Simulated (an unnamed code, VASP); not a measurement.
## Cu3Ni: VASP beside the unnamed code

```
Cu Ni
1.0
     3.94038    0.00000    0.00000
    -1.97019    3.41247    0.00000
     0.00000    0.00000    4.69255
Cu Ni
3 1
Direct
  0.00000 0.00000 0.65518
  0.33333 0.66667 0.77801
  0.66667 0.33333 0.43261
  0.66667 0.33333 0.93768
```

Alike in both runs: task relaxation of cell and atoms; functional PBE; k mesh 12 × 12 × 10; occupations gaussian, width 0.1 eV; no spin polarisation.

```csv
,VASP,unnamed code
version,VASP 6.6.1,unnamed code
potentials or method,"VASP PAW PBE potentials, release 64 (Cu, Ni)","scalar-relativistic, plane waves, PAW"
plane-wave cutoff (eV),600,420
valence electrons in the cell,43,75
```

|  | VASP | unnamed code | unnamed code less VASP |
| --- | --- | --- | --- |
| gap on the k mesh at the Fermi level, each at its own relaxed structure (eV) | none | none | - |
| relaxed volume (Å³/atom) | 15.82 | 15.76 | -0.059 |
| relaxed length of the cell vector where the two differ most in proportion (Å) | 3.959 | 3.952 | -0.0068 |

A gap of «none» marks a metal or a gap that the smearing closes. VASP's potentials hold 43 valence electrons a cell and the unnamed code's 75, so a difference there can come from the potentials and not from the codes.

How long it took:

|  | VASP | unnamed code |
| --- | --- | --- |
| wall time | not given | 60 s |
| run on | 1 core | 4 threads |
| processor | Intel Xeon 8259CL | Arm Neoverse V2 |
| launch command | `mpirun -np 1 vasp_std > vasp.out` | `dft run input.yaml --threads 4 --pin off --max-ram 8192MiB --backend cpu --events-out ev --progress --plain --runs-dir out` |

Each time is that of a single run on a host shared with other jobs, which can slow it. The unnamed code's time covers its whole relaxation, of 5 steps. The unnamed code was a development build. These times show the scale of the cost.
